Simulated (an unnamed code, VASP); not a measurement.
## GaP in VASP and in the unnamed code

File INCAR:

```
PREC     = Accurate       # precision mode
ENCUT    = 520            # plane-wave cutoff, eV
EDIFF    = 1E-7           # SCF threshold, eV
ISMEAR   = -1             # smearing method
SIGMA    = 0.02           # smearing width, eV
LREAL    = False          # projectors in reciprocal space
LASPH    = True           # aspherical terms in the spheres
NELM     = 60             # most SCF steps
ALGO     = Normal         # electronic algorithm
ISIF     = 2              # what is computed and relaxed
LWAVE    = False          # write WAVECAR
LCHARG   = False          # write CHGCAR
LDIPOL   = True         
IDIPOL   = 3            
DIPOL    = 0.5 0.5 0.500
GGA      = PE             # functional
IBRION   = 2              # ionic algorithm
NSW      = 32             # ionic steps
EDIFFG   = -0.01          # ionic threshold
LUSENCCL = False
```

KPOINTS

```
regular mesh
0
Gamma
  8 6 1
```

Contents of POSCAR:

```
GaP
1.0
    3.8933171705      0.0000000000      0.0000000000
    0.0000000000      5.5059819451      0.0000000000
    0.0000000000      0.0000000000     17.9467000000
Ga P
2 2
Direct
    0.0000000000      0.8376541753      0.4842148546
    0.5000000000      0.3376523606      0.5157851624
    0.5000000000      0.6623484018      0.4346903430
    0.0000000000      0.1623450623      0.5653096401
```

Input for the unnamed code:

```yaml
crystal:
  lattice:
    - [3.8933171705, 0.0, 0.0]
    - [0.0, 5.5059819451, 0.0]
    - [0.0, 0.0, 17.9467]
  atoms:
    - { symbol: Ga, position: [0.0, 0.8376541753, 0.4842148546] }
    - { symbol: P, position: [0.5, 0.6623484018, 0.434690343] }
    - { symbol: Ga, position: [0.5, 0.3376523606, 0.5157851624] }
    - { symbol: P, position: [0.0, 0.1623450623, 0.5653096401] }
kpoints:
  mp_grid: { grid: [8, 6, 1] }
scf:
  occupations: { method: fermi_dirac, width: 0.02 }
hamiltonian:
  xc: pbe
  pseudopotentials: { kind: all_electron, lapw: { basis_error: 0.001 } }
output:
  forces: true
  stress: true
  eigenvalues: true
relax:
  f_tol: 0.01
  max_steps: 12
efield:
  axis: 3
  amplitude: 0
  dipole_correction: true
```

Alike in both runs: task relaxation of the atoms; functional PBE; k mesh 8 × 6 × 1; occupations fermi-dirac, width 0.02 eV; no spin polarisation.

|  | VASP | unnamed code |
| --- | --- | --- |
| version | VASP 6.6.1 | unnamed code |
| potentials or method | VASP PAW PBE potentials, release 64 (Ga_d, P), cutoff 520 eV | all-electron LAPW, scalar-relativistic |

```csv
,VASP,unnamed code,unnamed code less VASP
"gap on the k mesh at the Fermi level, each at its own relaxed structure (eV)",1.97,1.98,+0.009
```

The unnamed code ran all-electron here, and VASP with PAW potentials.

Noted on VASP's run: the relaxation stopped at its first step, so nothing moved.

How long it took:

- unnamed code: 195 s of wall time on 1 thread of an Intel Xeon Platinum 8488C (Sapphire Rapids), started by `dft run input.yaml --threads 1 --pin off --max-ram 3584MiB --backend cpu --events-out ev --progress --plain --runs-dir out`.

Each time is that of a single run on a host shared with other jobs, which can slow it. The unnamed code's time covers its whole relaxation, of 2 steps. The unnamed code was a development build. These times show the scale of the cost.
